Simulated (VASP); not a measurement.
Here is a VASP 6.6.1 calculation.

File POSCAR:

```
C
1.0
    2.5038701137      0.0000000000      0.0000000000
   -1.2519350569      2.1684151262      0.0000000000
    0.0000000000      0.0000000000      4.1271665148
C
4
Direct
    0.3333333333      0.6666666667     -0.0002547465
    0.6666666667      0.3333333333      0.4997452535
    0.3333333333      0.6666666667      0.3742547465
    0.6666666667      0.3333333333      0.8742547465
```

The input INCAR.step1:

```
SYSTEM = C
  PREC = Accurate
  ENCUT = 1430
  ISMEAR = 0
  SIGMA = 0.02
  LREAL = .FALSE.
  LASPH = .TRUE.
  NELM = 120
  NBANDS = 16
  GGA = PE
  ALGO = Normal
  EDIFF = 1E-5
  LWAVE = .TRUE.
  LCHARG = .FALSE.
  GGA_COMPAT = .FALSE.
```

The input INCAR.step2:

```
SYSTEM = C
  PREC = Accurate
  ENCUT = 1430
  EDIFF = 1E-6
  ISMEAR = 0
  SIGMA = 0.02
  LREAL = .FALSE.
  LASPH = .TRUE.
  NELM = 120
  ALGO = Normal
  ISIF = 2
  LWAVE = .FALSE.
  LCHARG = .TRUE.
  METAGGA = R2SCAN
  LMIXTAU = .TRUE.
  LELF = .TRUE.
  LVHAR = .TRUE.
  NBANDS = 16
  ISTART = 1
  GGA_COMPAT = .FALSE.
```

File KPOINTS:

```
Automatic mesh
0
G
  9 9 6
  0 0 0
```

Potentials or basis: VASP PAW PBE potentials, release 64 (C_h).

Run with:

```sh
$ cat potpaw_PBE.64/C_h/POTCAR > POTCAR
$ cp INCAR.step1 INCAR
$ mpirun -np 1 vasp_std > vasp.out
$ cp INCAR.step2 INCAR
$ mpirun -np 1 vasp_std > vasp.out
```

(1) What does it give for the pressure?

(2) Estimate the band gap on the k mesh.

Results:

(1) 3.9 GPa.

(2) 3.56 eV (least direct gap 5.11 eV).

Caveat: the cell differs from its parent crystal (strained cell); the stress differs along the axes, from -1 to 13 GPa; the PAW data sets were made with another functional, which shifts forces and pressure a little.

The r2SCAN single point behind this (4 atoms in its input) took 2 min of wall time on one MPI rank of Intel Xeon Platinum 8488C (Sapphire Rapids). The host was shared, so the time is rough.
